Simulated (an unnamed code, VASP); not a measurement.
## One calculation of AgI, two programs

The input INCAR:

```
  PREC = Accurate
  ENCUT = 500
  EDIFF = 1E-7
  ISMEAR = -1
  SIGMA = 0.05
  LREAL = F
  LASPH = T
  NELM = 120
  ALGO = Normal
  ISIF = 3
  LWAVE = F
  LCHARG = F
  GGA = PS
  IBRION = 2
  NSW = 80
  EDIFFG = -0.02
  GGA_COMPAT = F
  NELMIN = 4
```

File KPOINTS:

```
Automatic mesh
0
Gamma
  7 7 4
```

File POSCAR:

```
AgI
1.0
    4.5900000000      0.0000000000      0.0000000000
   -2.2950000000      3.9750566034      0.0000000000
    0.0000000000      0.0000000000      7.5200000000
I Ag
2 2
Direct
    0.3333333333      0.6666666667      0.5000000000
    0.6666666667      0.3333333333      0.0000000000
    0.3333333333      0.6666666667      0.1300000000
    0.6666666667      0.3333333333      0.6300000000
```

input.yaml

```yaml
crystal:
  lattice:
    - [4.59, 0.0, 0.0]
    - [-2.295, 3.9750566034, 0.0]
    - [0.0, 0.0, 7.52]
  atoms:
    - { symbol: I, position: [0.3333333333, 0.6666666667, 0.5] }
    - { symbol: I, position: [0.6666666667, 0.3333333333, 0.0] }
    - { symbol: Ag, position: [0.3333333333, 0.6666666667, 0.13] }
    - { symbol: Ag, position: [0.6666666667, 0.3333333333, 0.63] }
kpoints:
  mp_grid: { grid: [7, 7, 4] }
scf:
  occupations: { method: fermi_dirac, width: 0.05 }
hamiltonian:
  xc: pbesol
  pseudopotentials: { kind: all_electron, lapw: { basis_error: 0.002 } }
output:
  forces: true
  stress: true
relax:
  f_tol: 0.02
  max_steps: 60
  cell: {}
```

Alike in both runs: task relaxation of cell and atoms; functional PBEsol; k mesh 7 × 7 × 4; occupations fermi-dirac, width 0.05 eV; no spin polarisation.

|  | VASP | unnamed code |
| --- | --- | --- |
| version | VASP 6.6.1 | unnamed code |
| potentials or method | VASP PAW PBE potentials, release 64 (I, Ag), cutoff 500 eV | all-electron LAPW, scalar-relativistic |

|  | VASP | unnamed code | unnamed code less VASP |
| --- | --- | --- | --- |
| relaxed volume (Å³/atom) | 33.51 | 33.56 | +0.043 |
| relaxed length of the cell vector where the two differ most (Å) | 7.498 | 7.470 | -0.0280 |

VASP's potentials were made for PBE, not for PBEsol. The unnamed code ran all-electron here, and VASP with PAW potentials.

Spin-orbit coupling is off throughout.

How long it took:

|  | VASP | unnamed code |
| --- | --- | --- |
| wall time | not given | 80 s |
| run on | 1 core | 2 threads |
| processor | AMD EPYC 7R43 (Zen 3) | Arm Neoverse V2 |
| launch command | `mpirun -np 1 vasp_std > vasp.out` | `dft run input.yaml --threads 2 --pin off --max-ram 8192MiB --backend cpu --events-out ev --progress --plain --runs-dir out` |

Each run was timed once on a host shared with other jobs, which can slow it. The unnamed code's time covers its whole relaxation, of 4 steps. The unnamed code was a development build.
